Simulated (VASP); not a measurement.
# H3C2 (C2/m) in VASP: single point with r2SCAN

Aim: the single point of H3C2 with r2SCAN.

Everything below comes from runs of VASP 6.6.1. Logs are shortened: lines on timing, memory, paths and dates and some standing lists are left out, and cuts for length are marked.

### 1 The cell of the first run

Symmetry: C2/m, No. 12, monoclinic system. The conventional cell has a = 7.151 Å, b = 6.448 Å, c = 4.074 Å, α = 90.00°, β = 101.05°, γ = 90.00°. C (site symmetry m) has 2 C at 1.21 to 1.45 Å within 1.6 Å. Within 1.5 Å of C (site symmetry m) lie 3 H at 1.09 Å and 1 C at 1.45 Å. H (site symmetry m) has 1 C at 1.09 Å within 1.5 Å. H (site symmetry 1) has 1 C at 1.09 Å within 1.5 Å.

### 2 Single point, r2SCAN

Input file POSCAR:

```
H3C2
1.0
    3.5755160000      3.2241010000      0.0000000000
    3.5755160000     -3.2241010000      0.0000000000
    0.7810330000      0.0000000000     -3.9981320000
C H
4 6
Direct
    0.0792572414      0.0792572414      0.9157950203
    0.9207427586      0.9207427586      0.0842049797
    0.2712558190      0.2712558190      0.7186306128
    0.7287441810      0.7287441810      0.2813693872
    0.2683132587      0.2683132587      0.4516340430
    0.7316867413      0.7316867413      0.5483659570
    0.4875674045      0.2135482797      0.7715505511
    0.7864517203      0.5124325955      0.2284494489
    0.5124325955      0.7864517203      0.2284494489
    0.2135482797      0.4875674045      0.7715505511
```

Input file INCAR.step1:

```
SYSTEM = H3C2
PREC = Accurate ; ENCUT = 1430
ISMEAR = -1 ; SIGMA = 0.1
LREAL = .False. ; LASPH = .True.
NELM = 120 ; NBANDS = 22
GGA = PE ; ALGO = Normal
EDIFF = 1E-5 ; LWAVE = .True.
LCHARG = .False. ; GGA_COMPAT = .False.
```

Input file INCAR.step2:

```
SYSTEM = H3C2
PREC = Accurate ; ENCUT = 1430
EDIFF = 1E-6 ; ISMEAR = -1
SIGMA = 0.1 ; LREAL = .False.
LASPH = .True. ; NELM = 120
ALGO = Normal ; ISIF = 2
LWAVE = .False. ; LCHARG = .False.
METAGGA = R2SCAN ; LMIXTAU = .True.
NBANDS = 22 ; ISTART = 1
GGA_COMPAT = .False.
```

Input file KPOINTS:

```
Automatic mesh
0
Gamma
  4 4 5
  0 0 0
```

Potentials or basis: VASP PAW PBE potentials, release 64 (C_h, H_h).

On the command line:

```sh
> cat potpaw_PBE.64/C_h/POTCAR potpaw_PBE.64/H_h/POTCAR > POTCAR
> cp INCAR.step1 INCAR
> mpirun -np 1 vasp_std > vasp.out
> cp INCAR.step2 INCAR
> mpirun -np 1 vasp_std > vasp.out
```

OUTCAR:

```text
SYSTEM = H3C2
   PREC = Accurate
   ENCUT = 1430
   EDIFF = 1E-6
   ISMEAR = -1
   LREAL = .False.
   LASPH = .True.
   NELM = 120
   ISIF = 2
   METAGGA = R2SCAN
   ISTART = 1

 ion  position               nearest neighbor table
   1  0.079  0.079  0.916-   2 1.21   3 1.45
   2  0.921  0.921  0.084-   1 1.21   4 1.45
   3  0.271  0.271  0.719-   5 1.09   7 1.09  10 1.09   1 1.45
   4  0.729  0.729  0.281-   6 1.09   8 1.09   9 1.09   2 1.45
   5  0.268  0.268  0.452-   3 1.09
   6  0.732  0.732  0.548-   4 1.09
   7  0.488  0.214  0.772-   3 1.09
   8  0.786  0.512  0.228-   4 1.09
   9  0.512  0.786  0.228-   4 1.09
  10  0.214  0.488  0.772-   3 1.09

  LATTYP: Found a base centered monoclinic cell.
 ALAT       =     7.1510320000
 B/A-ratio  =     0.9017162837
 C/A-ratio  =     0.5696667211
 COS(beta)  =    -0.1917254708

  Lattice vectors:

 A1 = (  -3.5755160000,  -3.2241010000,   0.0000000000)
 A2 = (  -3.5755160000,   3.2241010000,   0.0000000000)
 A3 = (   0.7810330000,   0.0000000000,  -3.9981320000)

Analysis of symmetry for initial positions (statically):
=====================================================================
 Subroutine PRICEL returns:
 Original cell was already a primitive cell.

 Routine SETGRP: Setting up the symmetry group for a
 base centered monoclinic supercell.

 Subroutine GETGRP returns: Found  4 space group operations
 (whereof  4 operations were pure point group operations)
 out of a pool of  4 trial point group operations.

The static configuration has the point symmetry C_2h.

Analysis of symmetry for dynamics (positions and initial velocities):
=====================================================================
 Subroutine PRICEL returns:
 Original cell was already a primitive cell.

 Routine SETGRP: Setting up the symmetry group for a
 base centered monoclinic supercell.

 Subroutine GETGRP returns: Found  4 space group operations
 (whereof  4 operations were pure point group operations)
 out of a pool of  4 trial point group operations.

The dynamic configuration has the point symmetry C_2h.

 Subroutine INISYM returns: Found  4 space group operations
 (whereof  4 operations are pure point group operations),
 and found     1 'primitive' translations

----------------------------------------------------------------------------------------

                                     Primitive cell

  volume of cell :      92.1795

  direct lattice vectors                    reciprocal lattice vectors
     3.575516000  3.224101000  0.000000000     0.139839956  0.155081990  0.027317662
     3.575516000 -3.224101000  0.000000000     0.139839956 -0.155081990  0.027317662
     0.781033000  0.000000000 -3.998132000     0.000000000  0.000000000 -0.250116805

  length of vectors
     4.814472134  4.814472134  4.073704952     0.210598888  0.210598888  0.250116805

  position of ions in fractional coordinates (direct lattice)
     0.079257241  0.079257241  0.915795020
     0.920742759  0.920742759  0.084204980
     0.271255819  0.271255819  0.718630613
     0.728744181  0.728744181  0.281369387
     0.268313259  0.268313259  0.451634043
     0.731686741  0.731686741  0.548365957
     0.487567404  0.213548280  0.771550551
     0.786451720  0.512432596  0.228449449
     0.512432596  0.786451720  0.228449449
     0.213548280  0.487567404  0.771550551

  ion indices of the primitive-cell ions
   primitive index   ion index
                 1           1
                 2           2
                 3           3
                 4           4
                 5           5
                 6           6
                 7           7
                 8           8
                 9           9
                10          10

----------------------------------------------------------------------------------------

 KPOINTS: Automatic mesh

Automatic generation of k-mesh.
 Grid dimensions read from file:
 generate k-points for:    4    4    5

 Generating k-lattice:

  Cartesian coordinates                     Fractional coordinates (reciprocal lattice)
     0.034959989  0.038770498  0.006829416     0.250000000  0.000000000  0.000000000
     0.034959989 -0.038770498  0.006829416     0.000000000  0.250000000  0.000000000
     0.000000000  0.000000000 -0.050023361     0.000000000  0.000000000  0.200000000

  Length of vectors
     0.052649722  0.052649722  0.050023361

  Shift w.r.t. Gamma in fractional coordinates (k-lattice)
     0.000000000  0.000000000  0.000000000

 Subroutine IBZKPT returns following result:
 ===========================================

 Found     27 irreducible k-points:

 Following reciprocal coordinates:
            Coordinates               Weight
  0.000000  0.000000  0.000000      1.000000
  0.250000  0.000000  0.000000      4.000000
  0.500000  0.000000  0.000000      2.000000
  0.250000  0.250000  0.000000      2.000000
  0.500000  0.250000  0.000000      4.000000
 -0.250000  0.250000  0.000000      2.000000
[... 16 lines left out ...]
  0.500000  0.250000  0.400000      4.000000
 -0.250000  0.250000  0.400000      4.000000
 [... further k-points ...]
   k-points           NKPTS =     27   k-points in BZ     NKDIM =     27   number of bands    NBANDS=     22
   number of dos      NEDOS =    301   number of ions     NIONS =     10
   total plane-waves  NPLWV = 180000
   dimension x,y,z NGX =    60 NGY =   60 NGZ =   50
   dimension x,y,z NGXF=   120 NGYF=  120 NGZF=  100
   ions per type =               4   6
   NGX,Y,Z   is equivalent  to a cutoff of  20.72, 20.72, 20.40 a.u.
   NGXF,Y,Z  is equivalent  to a cutoff of  41.44, 41.44, 40.81 a.u.
 SYSTEM =  H3C2
   PREC   = accura    normal or accurate (medium, high low for compatibility)
   ISTART =      1    job   : 0-new  1-cont  2-samecut
   ICHARG =      0    charge: 1-file 2-atom 10-const
   ISPIN  =      1    spin polarized calculation?
   LNONCOLLINEAR =      F non collinear calculations
   LSORBIT =      F    spin-orbit coupling
   LASPH  =      T    aspherical Exc in radial PAW
   ENCUT  = 1430.0 eV 105.10 Ry   10.25 a.u.  14.84 14.84 12.56*2*pi/ulx,y,z
   NELM   =    120;   NELMIN=  2; NELMDL=  0     # of ELM steps
   EDIFF  = 0.1E-05   stopping-criterion for ELM
   LREAL  =      F    real-space projection
   EDIFFG = 0.1E-04   stopping-criterion for IOM
   NSW    =      0    number of steps for IOM
   IBRION =     -1    ionic relax: 0-MD 1-quasi-New 2-CG
   NFREE  =      0    steps in history (QN), initial steepest desc. (CG)
   ISIF   =      2    stress and relaxation
   ISYM   =      2    0-nonsym 1-usesym 2-fastsym
   POTIM  = 0.5000    time-step for ionic-motion
   TEBEG  =    0.0;   TEEND  =   0.0 temperature during run
   PSTRESS=    0.0 pullay stress
   NELECT =      22.0000    total number of electrons
   NUPDOWN=      -1.0000    fix difference up-down
   EMIN   =  10.00;   EMAX   =-10.00  energy-range for DOS
   EFERMI =   0.00;   METHOD = LEGACY
   ISMEAR =    -1;   SIGMA  =   0.10  broadening in eV -4-tet -1-fermi 0-gaus
   EFERMI_NEDOS =   21; number of points for ismear=-14 and -15
   IALGO  =     38    algorithm
   IMIX   =      4    mixing-type and parameters
     AMIX     =   0.40;   BMIX     =  1.00
     AMIX_MAG =   1.60;   BMIX_MAG =  1.00
  volume/ion in A,a.u.               =       9.22        62.21
  Fermi-wavevector in a.u.,A,eV,Ry     =   1.015479  1.918977 14.030292  1.031197
  Thomas-Fermi vector in A             =   2.148767
   LORBIT       =      0    0 simple, 1 ext, 2 COOP (PROOUT), +10 PAW based schemes
   METAGGA = R2SCAN    functional components
   LHFCALC =     F    Hartree Fock is set to
   AEXX    =    0.0000 exact exchange contribution
   IVDW    =     0    specifies the selected vdW correction
   LEPSILON=     F    determine dielectric tensor
   LRPA    =     F    only Hartree local field effects (RPA)
 non-spin polarized calculation
  energy-cutoff  :     1430.00
  volume of cell :       92.18
 maximum number of plane-waves:     11360
   NGX = 29   NGY = 29   NGZ = 25

 number of electron      22.0000000 magnetization

 Free energy of the ion-electron system (eV)
  ---------------------------------------------------
  ext. energy  EPLUGINS =         0.00000000
  ---------------------------------------------------
  free energy    TOTEN  =       -60.08554262 eV

  energy without entropy =      -60.08554262  energy(sigma->0) =      -60.08554262

 E-fermi :   0.7897     XC(G=0):  -8.1084

 val. band max:       -1.3970419780   @ k =   0.5000   0.5000   0.4000
 cond. band min:       3.7059495911   @ k =   0.0000   0.0000   0.0000
 fundamental gap:      5.1029915691
 Fermi energy:         0.7896908454

 k-point     1 :       0.0000    0.0000    0.0000
  band No.  band energies     occupation
      1     -16.5330      2.00000
      2     -14.9120      2.00000
      3     -13.0990      2.00000
      4      -7.7165      2.00000
      5      -6.9254      2.00000
      6      -6.5840      2.00000
[... 14 lines left out ...]
     21      10.5129      0.00000
     22      11.0107      0.00000

 k-point     2 :       0.2500    0.0000    0.0000
  band No.  band energies     occupation
      1     -16.4361      2.00000
      2     -15.0622      2.00000
      3     -13.0288      2.00000
      4      -8.0229      2.00000
      5      -6.6657      2.00000
      6      -6.6109      2.00000
[... 14 lines left out ...]
     21      10.6470      0.00000
     22      11.1221      0.00000

 k-point     3 :       0.5000    0.0000    0.0000
  band No.  band energies     occupation
      1     -16.3161      2.00000
      2     -15.2319      2.00000
      3     -12.9606      2.00000
      4      -8.2512      2.00000
      5      -6.5525      2.00000
      6      -6.5019      2.00000
[... 14 lines left out ...]
     21      11.1690      0.00000
     22      11.5665      0.00000
[... 476 lines left out ...]
 k-point    23 :       0.5000    0.2500    0.4000
  band No.  band energies     occupation
      1     -16.1661      2.00000
      2     -15.0656      2.00000
      3     -13.0882      2.00000
      4      -8.1478      2.00000
      5      -7.2251      2.00000
      6      -6.8455      2.00000
[... 14 lines left out ...]
     21      10.9369      0.00000
     22      12.2059      0.00000

 k-point    24 :      -0.2500    0.2500    0.4000
  band No.  band energies     occupation
      1     -16.1906      2.00000
      2     -15.0948      2.00000
      3     -13.0169      2.00000
      4      -8.2027      2.00000
      5      -7.1060      2.00000
      6      -7.0008      2.00000
[... 14 lines left out ...]
     21      11.6163      0.00000
     22      11.7949      0.00000

 [... further k-points ...]
[... 5 lines left out ...]
  --------------------------------------------------------------------------------------
  -------------------------------------------------------------------------------------
  Total       -0.1171709      0.0568706     -0.0034253      0.0000000      0.0000000     -0.1901559
  in kB       -2.0365530      0.9884707     -0.0595355      0.0000000      0.0000000     -3.3051106
  external PRESSURE =      -0.3692060 kB  Pullay stress =       0.0000000 kB

 VOLUME and BASIS-vectors are now :
 -----------------------------------------------------------------------------
  energy-cutoff  :     1430.00
  volume of cell :       92.18
      direct lattice vectors                 reciprocal lattice vectors
     3.575516000  3.224101000  0.000000000     0.139839956  0.155081990  0.027317662
     3.575516000 -3.224101000  0.000000000     0.139839956 -0.155081990  0.027317662
     0.781033000  0.000000000 -3.998132000     0.000000000  0.000000000 -0.250116805

 POSITION                                       TOTAL-FORCE (eV/Angst)
 -----------------------------------------------------------------------------------
      1.28204      0.00000     -3.66147        -0.046854      0.000000     -0.037338
      6.65003      0.00000     -0.33666         0.046854      0.000000      0.037338
      2.50103      0.00000     -2.87318        -0.051749      0.000000     -0.035347
      5.43103      0.00000     -1.12495         0.051749      0.000000      0.035347
      2.27146      0.00000     -1.80569        -0.006481      0.000000      0.007071
      5.66061      0.00000     -2.19244         0.006481      0.000000     -0.007071
      3.10946      0.88347     -3.08476         0.005946      0.009684     -0.002031
      4.82261      0.88347     -0.91337        -0.005946      0.009684      0.002031
      4.82261     -0.88347     -0.91337        -0.005946     -0.009684      0.002031
      3.10946     -0.88347     -3.08476         0.005946     -0.009684     -0.002031
 -----------------------------------------------------------------------------------
    total drift:                               -0.000000     -0.000000      0.000000

  FREE ENERGIE OF THE ION-ELECTRON SYSTEM (eV)
  ---------------------------------------------------
  free  energy   TOTEN  =       -60.0855426247 eV

  energy  without entropy=      -60.0855426246  energy(sigma->0) =      -60.08554262
```

Run time: 13 min. Hardware: 1 thread of Intel Xeon Platinum 8259CL at 2.50GHz (Skylake/Cascade Lake), shared host; peak memory 0.58 GiB.

Results:

```
Free energy            : -60.0855 eV
Pressure               : 0.0 GPa
Largest force          : 0.063 eV/Å
Band gap on the k mesh : 5.10 eV (least direct gap 5.48 eV)
```

Forces in eV/Å, atoms in the order of the input:
```
C   -0.047  0.000 -0.037
C    0.047  0.000  0.037
C   -0.052  0.000 -0.035
C    0.052  0.000  0.035
H   -0.006  0.000  0.007
H    0.006  0.000 -0.007
H    0.006  0.010 -0.002
H   -0.006  0.010  0.002
H   -0.006 -0.010  0.002
H    0.006 -0.010 -0.002
```

Levels at points of the mesh, in eV from the valence-band top:
| k point | band 9 | band 10 | band 11 | band 12 | band 13 | band 14 |
| --- | --- | --- | --- | --- | --- | --- |
| (0.00, 0.00, 0.00) | -4.52 | -1.44 | -1.02 | 5.10 | 6.11 | 7.10 |
| (0.50, 0.00, 0.00) | -4.55 | -1.00 | -0.30 | 5.51 | 5.96 | 6.94 |
| (0.50, 0.50, 0.00) | -4.16 | -0.58 | -0.05 | 5.43 | 6.49 | 7.52 |

Caveat: the PAW data sets were made with another functional, which shifts forces and pressure a little. r2SCAN opens gaps a little over a GGA but as a rule still falls short of measured ones.
